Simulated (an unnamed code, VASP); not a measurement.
**NbC4 in VASP and in the unnamed code**

```xyz
10
Lattice="0.0000 4.4748 4.4748 4.4748 0.0000 4.4748 4.4748 4.4748 0.0000" Properties=species:S:1:pos:R:3 pbc="T T T"
Nb    4.4748    4.4748    4.4748
Nb    6.7122    6.7122    6.7122
C     1.1187    1.1187    1.1187
C     3.3561    3.3561    1.1187
C     3.3561    1.1187    3.3561
C     1.1187    3.3561    3.3561
C     5.5935    5.5935    5.5935
C     3.3561    3.3561    5.5935
C     3.3561    5.5935    3.3561
C     5.5935    3.3561    3.3561
```

Alike in both runs: task relaxation of cell and atoms; functional PBE; k mesh 8 × 8 × 8; occupations gaussian, width 0.1 eV; no spin polarisation.

```csv
,VASP,unnamed code
version,VASP 6.6.1,unnamed code
potentials or method,"VASP PAW PBE potentials, release 64 (Nb_sv, C)","scalar-relativistic, plane waves, PAW"
plane-wave cutoff (eV),600,420
valence electrons in the cell,58,58
```

The unnamed code gave:

- gap on the k mesh at the Fermi level, each at its own relaxed structure (eV): none
- relaxed volume (Å³/atom): 17.98
- relaxed length of the cell vector where the two differ most in proportion (Å): 6.336

Q: What did VASP give for the same quantities?

A: gap on the k mesh at the Fermi level, each at its own relaxed structure (eV): none; relaxed volume (Å³/atom): 17.95; relaxed length of the cell vector where the two differ most in proportion (Å): 6.332.

A gap of «none» marks a metal or a gap that the smearing closes.

Time and hardware:

- unnamed code: 59 s of wall time on 1 thread of an Arm Neoverse N1, started by `dft run input.yaml --threads 1 --pin off --max-ram 2560MiB --backend cpu --events-out ev --progress --plain --runs-dir out`.

Each run was timed once on a host shared with other jobs, which can slow it. The unnamed code's time covers its whole relaxation, of 3 steps. The unnamed code was a development build. These times show the scale of the cost.
